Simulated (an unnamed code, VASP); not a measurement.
# Si2W: VASP beside the unnamed code

```
CELL_PARAMETERS angstrom
-1.61463 1.61463 3.93321
1.61463 -1.61463 3.93321
1.61463 1.61463 -3.93321
ATOMIC_POSITIONS crystal
Si 0.33459 0.33459 0.00000
Si 0.66541 0.66541 0.00000
W 0.00000 0.00000 0.00000
```

Alike in both runs: functional PBE; k mesh 20 × 20 × 20; occupations methfessel-paxton of order 1, width 0.1 eV; no spin polarisation.

The unnamed code relaxed the structure, and its values are those at the end. VASP's run is a single point on that final structure, the one shown.

|  | VASP | unnamed code |
| --- | --- | --- |
| version | VASP 6.6.1 | unnamed code |
| potentials or method | VASP PAW PBE potentials, release 64 (Si, W_sv) | scalar-relativistic, plane waves, PAW |
| plane-wave cutoff (eV) | 520 | 420 |
| valence electrons in the cell | 22 | 22 |

```tsv
	VASP	unnamed code	unnamed code less VASP
gap on the k mesh at the Fermi level (eV)	none	none	-
pressure (GPa)	0.1	0.0	-0.05
```

A gap of «none» marks a metal or a gap that the smearing closes. The functional is the same, so the differences come from potentials, cutoffs and numerics.

Neither program's run includes spin-orbit coupling.

Run times:

|  | VASP | unnamed code |
| --- | --- | --- |
| wall time | not given | 11 s |
| run on | 1 core | 8 threads |
| processor | Intel Xeon Platinum 8259CL (Skylake/Cascade Lake) | Intel Xeon Platinum 8488C (Sapphire Rapids) |
| launch command | `mpirun -np 1 vasp_std > vasp.out` | `dft run input.yaml --threads 8 --pin off --max-ram 26624MiB --backend cpu --events-out ev --progress --plain --runs-dir out` |

Each run was timed once on a shared host, so it is rough. The unnamed code's time covers its whole relaxation, of 5 steps. The unnamed code was a development build.
